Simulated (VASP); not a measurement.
Crystal: Al5P2.

```xyz
14
Lattice="7.7898 -2.7545 0.0000 7.7898 2.7545 0.0000 -1.1752 0.0000 5.7249" Properties=species:S:1:pos:R:3 pbc="T T T"
Al    3.7015   -0.7475    4.0259
Al    4.2891    0.7475    1.1634
Al   12.6884   -0.3996    5.1691
Al   13.2760    0.3996    2.3066
Al   10.7029    0.7475    1.6990
Al   10.1153   -0.7475    4.5614
Al    1.7161    0.3996    0.5558
Al    1.1285   -0.3996    3.4183
Al    7.4960    1.0129    1.4312
Al    6.9084   -1.0129    4.2937
P     5.4979    0.8317    3.3130
P     6.0855   -0.8317    0.4506
P     8.9065   -0.8317    2.4119
P     8.3189    0.8317    5.2743
```

* Program: VASP 6.6.1
* Task: relaxation of cell and atoms
* Functional: PBE
* Potentials or basis: VASP PAW PBE potentials, release 64 (Al, P)
* Cutoff: 510 eV
* k mesh: 6 × 6 × 6
* Occupations: gaussian, width 0.1 eV
* Spin: no spin polarisation

At the start: pressure -0.1 GPa; volume 17.55 Å³/atom.

Task: Where does the relaxation end?

Result: Over 16 steps the energy falls by 3.1 meV/atom and the volume is 17.42 Å³/atom (-0.8 %); space group C2/c (No. 15, to 0.1 Å) before and after.

Step by step:
| step | energy change (eV) | largest force (eV/Å) | pressure (GPa) | volume (Å³) |
| --- | --- | --- | --- | --- |
| 1 | 0.0000 | 0.1301 | -0.12 | 245.67 |
| 2 | -0.0169 | 0.0901 | -0.03 | 245.21 |
| 3 | -0.0283 | 0.0977 | 0.15 | 244.38 |
| 4 | -0.0329 | 0.0618 | -0.15 | 244.99 |
| 5 | -0.0334 | 0.0642 | -0.29 | 245.26 |
| 6 | -0.0365 | 0.0646 | 0.03 | 244.05 |
| 7 | -0.0367 | 0.0663 | 0.14 | 243.67 |
| 8 | -0.0390 | 0.0463 | 0.06 | 243.82 |
| 9 | -0.0401 | 0.0551 | -0.05 | 244.07 |
| 10 | -0.0418 | 0.0258 | 0.02 | 243.85 |
| 11 | -0.0421 | 0.0235 | 0.06 | 243.72 |
| 12 | -0.0424 | 0.0161 | -0.11 | 244.20 |
| 13 | -0.0424 | 0.0152 | -0.08 | 244.11 |
| 14 | -0.0427 | 0.0131 | 0.02 | 243.80 |
| 15 | -0.0427 | 0.0133 | 0.02 | 243.79 |
| 16 | -0.0429 | 0.0087 | 0.00 | 243.81 |

Final structure:
```
Al P
1.0
     7.67233   -2.80098    0.08762
     7.67233    2.80098    0.08762
    -1.09405    0.00000    5.66021
Al P
10 4
Direct
  0.43247 0.14978 0.70176
  0.14978 0.43247 0.20176
  0.95436 0.81683 0.89814
  0.81683 0.95436 0.39814
  0.56753 0.85022 0.29824
  0.85022 0.56753 0.79824
  0.04564 0.18317 0.10186
  0.18317 0.04564 0.60186
  0.31576 0.68424 0.25000
  0.68424 0.31576 0.75000
  0.25016 0.54283 0.57634
  0.54283 0.25016 0.07634
  0.74984 0.45717 0.42366
  0.45717 0.74984 0.92366
```

The PBE cell relaxation behind this (14 atoms in its input) took 32 min of wall time on 8 MPI ranks of Intel Xeon Platinum 8259CL (Skylake/Cascade Lake). Command: `mpirun -np 8 vasp_std > vasp.out`. The host was shared, so the time is rough.
